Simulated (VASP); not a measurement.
# HfBiBr2 (P4/mmm) in VASP: single point with PBE

Aim: the single point of HfBiBr2 with PBE.

Everything below comes from runs of VASP 6.6.1. Logs are shortened: lines on timing, memory, paths and dates and some standing lists are left out, and cuts for length are marked.

**1. The cell of the first run**

It takes space group P4/mmm (No. 123, tetragonal). The conventional cell has a = 5.547 Å, b = 5.547 Å, c = 3.459 Å, α = 90.00°, β = 90.00°, γ = 90.00°. Hf (site symmetry 4/mmm) has 4 Br at 2.77 Å and 2 Hf at 3.46 Å within 3.7 Å. Bi (site symmetry 4/mmm) has 8 Br at 3.27 Å and 2 Bi at 3.46 Å and 8 Hf at 4.29 Å within 4.3 Å. Within 3.7 Å of Br (site symmetry mmm) lie 2 Hf at 2.77 Å and 4 Bi at 3.27 Å and 2 Br at 3.46 Å.

**2. Single point, PBE**

Contents of INCAR:

```
PREC = Accurate
ENCUT = 500
EDIFF = 1E-6
ISMEAR = 0
SIGMA = 0.2
LREAL = F
LASPH = T
NELM = 120
ALGO = Normal
ISIF = 2
LWAVE = F
LCHARG = F
GGA = PE
NBANDS = 49
GGA_COMPAT = F
```

Contents of KPOINTS:

```
regular mesh
0
Gamma
  4 4 4
```

Contents of POSCAR:

```
HfBiBr2
1.0
    5.5467056462      0.0000000000      0.0000000000
    0.0000000000      5.5467056462      0.0000000000
    0.0000000000      0.0000000000      6.9181732692
Hf Bi Br
2 2 4
Direct
    0.0000000000      0.0000000000      0.0000000000
    0.0000000000      0.0000000000      0.5000000000
    0.5000000000      0.5000000000      0.2500000000
    0.5000000000      0.5000000000      0.7500000000
    0.5000000000      0.0000000000      0.0000000000
    0.5000000000      0.0000000000      0.5000000000
    0.0000000000      0.5000000000      0.0000000000
    0.0000000000      0.5000000000      0.5000000000
```

Potentials or basis: VASP PAW PBE potentials, release 64 (Hf_pv, Bi_d, Br).

Run with:

```bash
$ cat potpaw_PBE.64/Hf_pv/POTCAR potpaw_PBE.64/Bi_d/POTCAR potpaw_PBE.64/Br/POTCAR > POTCAR
$ mpirun -np 1 vasp_std > vasp.out
```

OUTCAR:

```text
PREC = Accurate
   ENCUT = 500
   EDIFF = 1E-6
   ISMEAR = 0
   LREAL = F
   LASPH = T
   NELM = 120
   ISIF = 2
   GGA = PE

 ion  position               nearest neighbor table
   1  0.000  0.000  0.000-   5 2.77   7 2.77   7 2.77   5 2.77   2 3.46   2 3.46
   2  0.000  0.000  0.500-   6 2.77   8 2.77   8 2.77   6 2.77   1 3.46   1 3.46
   3  0.500  0.500  0.250-   5 3.27   6 3.27   7 3.27   8 3.27   5 3.27   6 3.27   7 3.27   8 3.27
                             4 3.46   4 3.46
   4  0.500  0.500  0.750-   5 3.27   6 3.27   7 3.27   8 3.27   5 3.27   6 3.27   7 3.27   8 3.27
                             3 3.46   3 3.46
   5  0.500  0.000  0.000-   1 2.77   1 2.77   4 3.27   3 3.27   4 3.27   3 3.27
   6  0.500  0.000  0.500-   2 2.77   2 2.77   4 3.27   3 3.27   4 3.27   3 3.27
   7  0.000  0.500  0.000-   1 2.77   1 2.77   4 3.27   3 3.27   3 3.27   4 3.27
   8  0.000  0.500  0.500-   2 2.77   2 2.77   4 3.27   3 3.27   3 3.27   4 3.27

  LATTYP: Found a simple tetragonal cell.
 ALAT       =     5.5467056462
 C/A-ratio  =     1.2472580502

  Lattice vectors:

 A1 = (   5.5467056462,   0.0000000000,   0.0000000000)
 A2 = (   0.0000000000,   5.5467056462,   0.0000000000)
 A3 = (   0.0000000000,   0.0000000000,   6.9181732692)

Analysis of symmetry for initial positions (statically):
=====================================================================
 Subroutine PRICEL returns following result:

  LATTYP: Found a simple tetragonal cell.
 ALAT       =     5.5467056462
 C/A-ratio  =     0.6236290251

  Lattice vectors:

 A1 = (   5.5467056462,   0.0000000000,   0.0000000000)
 A2 = (   0.0000000000,   5.5467056462,   0.0000000000)
 A3 = (   0.0000000000,   0.0000000000,   3.4590866346)

   2 primitive cells build up your supercell.

 Routine SETGRP: Setting up the symmetry group for a
 simple tetragonal supercell.

 Subroutine GETGRP returns: Found 16 space group operations
 (whereof 16 operations were pure point group operations)
 out of a pool of 16 trial point group operations.

The static configuration has the point symmetry D_4h.

Analysis of symmetry for dynamics (positions and initial velocities):
=====================================================================
 Subroutine PRICEL returns following result:

  LATTYP: Found a simple tetragonal cell.
 ALAT       =     5.5467056462
 C/A-ratio  =     0.6236290251

  Lattice vectors:

 A1 = (   5.5467056462,   0.0000000000,   0.0000000000)
 A2 = (   0.0000000000,   5.5467056462,   0.0000000000)
 A3 = (   0.0000000000,   0.0000000000,   3.4590866346)

   2 primitive cells build up your supercell.

 Routine SETGRP: Setting up the symmetry group for a
 simple tetragonal supercell.

 Subroutine GETGRP returns: Found 16 space group operations
 (whereof 16 operations were pure point group operations)
 out of a pool of 16 trial point group operations.

The dynamic configuration has the point symmetry D_4h.

 Subroutine INISYM returns: Found 16 space group operations
 (whereof 16 operations are pure point group operations),
 and found     2 'primitive' translations

----------------------------------------------------------------------------------------

                                     Primitive cell

  volume of cell :     106.4221

  direct lattice vectors                    reciprocal lattice vectors
     5.546705646  0.000000000  0.000000000     0.180287195  0.000000000  0.000000000
     0.000000000  5.546705646  0.000000000     0.000000000  0.180287195  0.000000000
     0.000000000  0.000000000  3.459086635     0.000000000  0.000000000  0.289093656

  length of vectors
     5.546705646  5.546705646  3.459086635     0.180287195  0.180287195  0.289093656

  position of ions in fractional coordinates (direct lattice)
     0.000000000  0.000000000  0.000000000
     0.500000000  0.500000000  0.500000000
     0.500000000  0.000000000  0.000000000
     0.000000000  0.500000000  0.000000000

  ion indices of the primitive-cell ions
   primitive index   ion index
                 1           1
                 2           3
                 3           5
                 4           7

----------------------------------------------------------------------------------------

 KPOINTS: regular mesh

Automatic generation of k-mesh.
 Grid dimensions read from file:
 generate k-points for:    4    4    4

 Generating k-lattice:

  Cartesian coordinates                     Fractional coordinates (reciprocal lattice)
     0.045071799  0.000000000  0.000000000     0.250000000  0.000000000  0.000000000
     0.000000000  0.045071799  0.000000000     0.000000000  0.250000000  0.000000000
     0.000000000  0.000000000  0.036136707     0.000000000  0.000000000  0.250000000

  Length of vectors
     0.045071799  0.045071799  0.036136707

  Shift w.r.t. Gamma in fractional coordinates (k-lattice)
     0.000000000  0.000000000  0.000000000

 Subroutine IBZKPT returns following result:
 ===========================================

 Found     18 irreducible k-points:

 Following reciprocal coordinates:
            Coordinates               Weight
  0.000000  0.000000  0.000000      1.000000
  0.250000  0.000000  0.000000      4.000000
  0.500000  0.000000  0.000000      2.000000
  0.250000  0.250000  0.000000      4.000000
  0.500000  0.250000  0.000000      4.000000
  0.500000  0.500000  0.000000      1.000000
[... 10 lines left out ...]
  0.500000  0.250000  0.500000      4.000000
  0.500000  0.500000  0.500000      1.000000
   k-points           NKPTS =     18   k-points in BZ     NKDIM =     18   number of bands    NBANDS=     49
   number of dos      NEDOS =    301   number of ions     NIONS =      8
   total plane-waves  NPLWV =  80000
   dimension x,y,z NGX =    40 NGY =   40 NGZ =   50
   dimension x,y,z NGXF=    80 NGYF=   80 NGZF=  100
   ions per type =               2   2   4
   NGX,Y,Z   is equivalent  to a cutoff of  11.99, 11.99, 12.02 a.u.
   NGXF,Y,Z  is equivalent  to a cutoff of  23.98, 23.98, 24.03 a.u.
 SYSTEM =  unknown system
   PREC   = accura    normal or accurate (medium, high low for compatibility)
   ISTART =      0    job   : 0-new  1-cont  2-samecut
   ICHARG =      2    charge: 1-file 2-atom 10-const
   ISPIN  =      1    spin polarized calculation?
   LNONCOLLINEAR =      F non collinear calculations
   LSORBIT =      F    spin-orbit coupling
   LASPH  =      T    aspherical Exc in radial PAW
   ENCUT  =  500.0 eV  36.75 Ry    6.06 a.u.  10.11 10.11 12.61*2*pi/ulx,y,z
   NELM   =    120;   NELMIN=  2; NELMDL= -5     # of ELM steps
   EDIFF  = 0.1E-05   stopping-criterion for ELM
   LREAL  =      F    real-space projection
   EDIFFG = 0.1E-04   stopping-criterion for IOM
   NSW    =      0    number of steps for IOM
   IBRION =     -1    ionic relax: 0-MD 1-quasi-New 2-CG
   NFREE  =      0    steps in history (QN), initial steepest desc. (CG)
   ISIF   =      2    stress and relaxation
   ISYM   =      2    0-nonsym 1-usesym 2-fastsym
   POTIM  = 0.5000    time-step for ionic-motion
   TEBEG  =    0.0;   TEEND  =   0.0 temperature during run
   PSTRESS=    0.0 pullay stress
   NELECT =      78.0000    total number of electrons
   NUPDOWN=      -1.0000    fix difference up-down
   EMIN   =  10.00;   EMAX   =-10.00  energy-range for DOS
   EFERMI =   0.00;   METHOD = LEGACY
   ISMEAR =     0;   SIGMA  =   0.20  broadening in eV -4-tet -1-fermi 0-gaus
   EFERMI_NEDOS =   21; number of points for ismear=-14 and -15
   IALGO  =     38    algorithm
   IMIX   =      4    mixing-type and parameters
     AMIX     =   0.40;   BMIX     =  1.00
     AMIX_MAG =   1.60;   BMIX_MAG =  1.00
  volume/ion in A,a.u.               =      26.61       179.54
  Fermi-wavevector in a.u.,A,eV,Ry     =   1.171527  2.213866 18.673678  1.372477
  Thomas-Fermi vector in A             =   2.307970
   LORBIT       =      0    0 simple, 1 ext, 2 COOP (PROOUT), +10 PAW based schemes
   GGA     = PE    functional components
   LHFCALC =     F    Hartree Fock is set to
   AEXX    =    0.0000 exact exchange contribution
   IVDW    =     0    specifies the selected vdW correction
   LEPSILON=     F    determine dielectric tensor
   LRPA    =     F    only Hartree local field effects (RPA)
 non-spin polarized calculation
 Gauss-broadening in eV      SIGMA  =   0.20
  energy-cutoff  :      500.00
  volume of cell :      212.84
 maximum number of plane-waves:      5426
   NGX = 21   NGY = 21   NGZ = 25

 number of electron      78.0000005 magnetization

 Free energy of the ion-electron system (eV)
  ---------------------------------------------------
  ext. energy  EPLUGINS =         0.00000000
  ---------------------------------------------------
  free energy    TOTEN  =       -32.95169987 eV

  energy without entropy =      -32.81985366  energy(sigma->0) =      -32.88577676

 E-fermi :   5.9418     XC(G=0): -10.0073

 val. band max:        5.9152369101   @ k =   0.5000   0.2500   0.2500
 cond. band min:       5.9468851874   @ k =   0.2500   0.0000   0.5000
 fundamental gap:      0.0316482773
 Fermi energy:         5.9417967391

 k-point     1 :       0.0000    0.0000    0.0000
  band No.  band energies     occupation
      1     -26.5600      2.00000
      2     -26.5600      2.00000
      3     -26.5455      2.00000
      4     -26.5455      2.00000
      5     -26.1837      2.00000
      6     -26.0296      2.00000
[... 41 lines left out ...]
     48       7.5643      0.00000
     49       7.7875      0.00000

 k-point     2 :       0.2500    0.0000    0.0000
  band No.  band energies     occupation
      1     -26.5619      2.00000
      2     -26.5599      2.00000
      3     -26.5472      2.00000
      4     -26.5454      2.00000
      5     -26.1836      2.00000
      6     -26.0295      2.00000
[... 41 lines left out ...]
     48       7.9269      0.00000
     49       7.9328      0.00000

 k-point     3 :       0.5000    0.0000    0.0000
  band No.  band energies     occupation
      1     -26.5637      2.00000
      2     -26.5599      2.00000
      3     -26.5489      2.00000
      4     -26.5454      2.00000
      5     -26.1836      2.00000
      6     -26.0295      2.00000
[... 41 lines left out ...]
     48       8.3273      0.00000
     49       8.4013      0.00000

 k-point     4 :       0.2500    0.2500    0.0000
  band No.  band energies     occupation
      1     -26.5618      2.00000
      2     -26.5618      2.00000
      3     -26.5472      2.00000
      4     -26.5472      2.00000
      5     -26.1836      2.00000
      6     -26.0295      2.00000
[... 665 lines left out ...]
     48       7.3516      0.00000
     49       8.1914      0.00000

 k-point    17 :       0.5000    0.2500    0.5000
  band No.  band energies     occupation
      1     -26.5563      2.00000
      2     -26.5563      2.00000
      3     -26.5544      2.00000
      4     -26.5544      2.00000
      5     -26.1070      2.00000
      6     -26.1070      2.00000
[... 41 lines left out ...]
     48       7.4373      0.00000
     49       8.2363      0.00000

 k-point    18 :       0.5000    0.5000    0.5000
  band No.  band energies     occupation
      1     -26.5562      2.00000
      2     -26.5562      2.00000
      3     -26.5562      2.00000
      4     -26.5562      2.00000
      5     -26.1070      2.00000
      6     -26.1070      2.00000
[... 41 lines left out ...]
     48       7.8337      0.00000
     49      10.5670      0.00000

------------------------ aborting loop because EDIFF is reached ----------------------------------------

  FORCE on cell =-STRESS in cart. coord.  units (eV):
  Direction    XX          YY          ZZ          XY          YZ          ZX
  --------------------------------------------------------------------------------------
  -------------------------------------------------------------------------------------
  Total       -0.4812733     -0.4812733      0.1303693      0.0000000      0.0000000      0.0000000
  in kB       -3.6227696     -3.6227696      0.9813507      0.0000000      0.0000000      0.0000000
  external PRESSURE =      -2.0880629 kB  Pullay stress =       0.0000000 kB

 VOLUME and BASIS-vectors are now :
 -----------------------------------------------------------------------------
  energy-cutoff  :      500.00
  volume of cell :      212.84
      direct lattice vectors                 reciprocal lattice vectors
     5.546705646  0.000000000  0.000000000     0.180287195  0.000000000  0.000000000
     0.000000000  5.546705646  0.000000000     0.000000000  0.180287195  0.000000000
     0.000000000  0.000000000  6.918173269     0.000000000  0.000000000  0.144546828

 POSITION                                       TOTAL-FORCE (eV/Angst)
 -----------------------------------------------------------------------------------
      0.00000      0.00000      0.00000         0.000000     -0.000000      0.000000
      0.00000      0.00000      3.45909         0.000000     -0.000000     -0.000000
      2.77335      2.77335      1.72954        -0.000000     -0.000000     -0.000000
      2.77335      2.77335      5.18863         0.000000      0.000000     -0.000000
      2.77335      0.00000      0.00000         0.000000     -0.000000     -0.000000
      2.77335      0.00000      3.45909         0.000000     -0.000000     -0.000000
      0.00000      2.77335      0.00000         0.000000     -0.000000     -0.000000
      0.00000      2.77335      3.45909         0.000000     -0.000000     -0.000000
 -----------------------------------------------------------------------------------
    total drift:                               -0.000000      0.000000     -0.000000

  FREE ENERGIE OF THE ION-ELECTRON SYSTEM (eV)
  ---------------------------------------------------
  free  energy   TOTEN  =       -32.9516998655 eV

  energy  without entropy=      -32.8198536584  energy(sigma->0) =      -32.88577676
```

It took 2.7 min on 1 thread of Intel Xeon 8481C, shared host; peak memory 0.37 GiB.

Results:

```
Free energy            : -32.9517 eV
Pressure               : -0.2 GPa
Band gap on the k mesh : zero (bands 39 and 40 overlap by 0.56 eV)
```

Levels at points of the mesh, in eV from the Fermi level:
| k point | band 37 | band 38 | band 39 | band 40 | band 41 | band 42 |
| --- | --- | --- | --- | --- | --- | --- |
| (0.00, 0.00, 0.00) | -1.95 | -1.95 | -0.91 | -0.27 | 0.37 | 0.37 |
| (0.50, 0.00, 0.00) | -1.06 | -0.97 | -0.79 | 0.52 | 0.54 | 0.67 |
| (0.50, 0.50, 0.00) | -1.58 | -0.44 | 0.16 | 0.57 | 0.57 | 1.46 |
| (0.00, 0.00, 0.50) | -0.62 | -0.62 | -0.40 | -0.40 | -0.40 | -0.40 |
| (0.50, 0.00, 0.50) | 0.07 | 0.07 | 0.12 | 0.12 | 0.40 | 0.40 |
| (0.50, 0.50, 0.50) | -0.12 | -0.12 | -0.12 | -0.12 | 0.13 | 0.13 |

Caveat: spin-orbit coupling is left out, which moves the levels of the heavy elements.

The gap in the log of VASP goes by the Fermi energy; the results here count the filled bands.